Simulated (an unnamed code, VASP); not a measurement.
## CaTi: VASP beside the unnamed code

File POSCAR:

```
CaTi
1.0
    3.5274450261      0.0000000000      0.0000000000
    0.0000000000      3.5274450261      0.0000000000
    0.0000000000      0.0000000000      3.5274450261
Ca Ti
1 1
Direct
    0.0000000000      0.0000000000      0.0000000000
    0.5000000000      0.5000000000      0.5000000000
```

File INCAR.step1:

```
ALGO = Normal
EDIFF = 1E-4
ENCUT = 600
GGA = PE
ISMEAR = 0
LASPH = True
LCHARG = False
LREAL = False
LWAVE = True
NELM = 80
PREC = Accurate
SIGMA = 0.1
```

The input INCAR.step2:

```
ALGO = Normal
EDIFF = 1E-6
EDIFFG = -0.04
ENCUT = 600
IBRION = 2
ISIF = 3
ISMEAR = 0
ISTART = 1
LASPH = True
LCHARG = False
LMIXTAU = True
LREAL = False
LWAVE = False
METAGGA = R2SCAN
NELM = 80
NSW = 90
PREC = Accurate
SIGMA = 0.1
```

File KPOINTS:

```
k-points
0
Gamma
  6 6 6
```

Input for the unnamed code:

```yaml
crystal:
  lattice:
    - [3.5274450261, 0.0, 0.0]
    - [0.0, 3.5274450261, 0.0]
    - [0.0, 0.0, 3.5274450261]
  atoms:
    - { symbol: Ca, position: [0.0, 0.0, 0.0] }
    - { symbol: Ti, position: [0.5, 0.5, 0.5] }
basis:
  ecutwfc: 500
kpoints:
  mp_grid: { grid: [6, 6, 6] }
hamiltonian:
  xc: r2scan
scf:
  occupations: { method: gaussian, width: 0.1 }
  lower_state_search: "off"
output:
  forces: true
  stress: true
  eigenvalues: true
relax:
  adjacent_minimum: "off"
  f_tol: 0.04
  max_steps: 70
  cell: { stress_tol: 0.4 }
```

Alike in both runs: task relaxation of cell and atoms; functional r2SCAN; k mesh 6 × 6 × 6; occupations gaussian, width 0.1 eV; no spin polarisation.

|  | VASP | unnamed code |
| --- | --- | --- |
| version | VASP 6.6.1 | unnamed code |
| potentials or method | VASP PAW PBE potentials, release 64 (Ca_sv, Ti_sv), cutoff 600 eV | scalar-relativistic, plane waves, PAW |
| valence electrons in the cell | 22 | 22 |

```csv
,VASP,unnamed code,unnamed code less VASP
"gap on the k mesh at the Fermi level, each at its own relaxed structure (eV)",none,none,-
relaxed volume (Å³/atom),26.52,26.24,-0.278
relaxed cell length with the largest relative difference (Å),3.757,3.744,-0.0132
```

VASP's potentials were made for PBE, not for r2SCAN. A gap of «none» marks a metal or a gap that the smearing closes.

Noted on VASP's run: the volume moved by over 15 %.

Cost of the runs:

|  | VASP | unnamed code |
| --- | --- | --- |
| wall time | not given | 19 s |
| run on | 1 core | 1 thread |
| processor | Intel Xeon Platinum 8259CL (Skylake/Cascade Lake) | AMD EPYC 7R43 (Zen 3) |
| launch command | `mpirun -np 1 vasp_std > vasp.out` | `dft run input.yaml --threads 1 --pin off --max-ram 2560MiB --backend cpu --events-out ev --progress --plain --runs-dir out` |

Each time is that of a single run on a host shared with other jobs, which can slow it. The unnamed code's time covers its whole relaxation, of 4 steps. The unnamed code was a development build. These times show the scale of the cost.
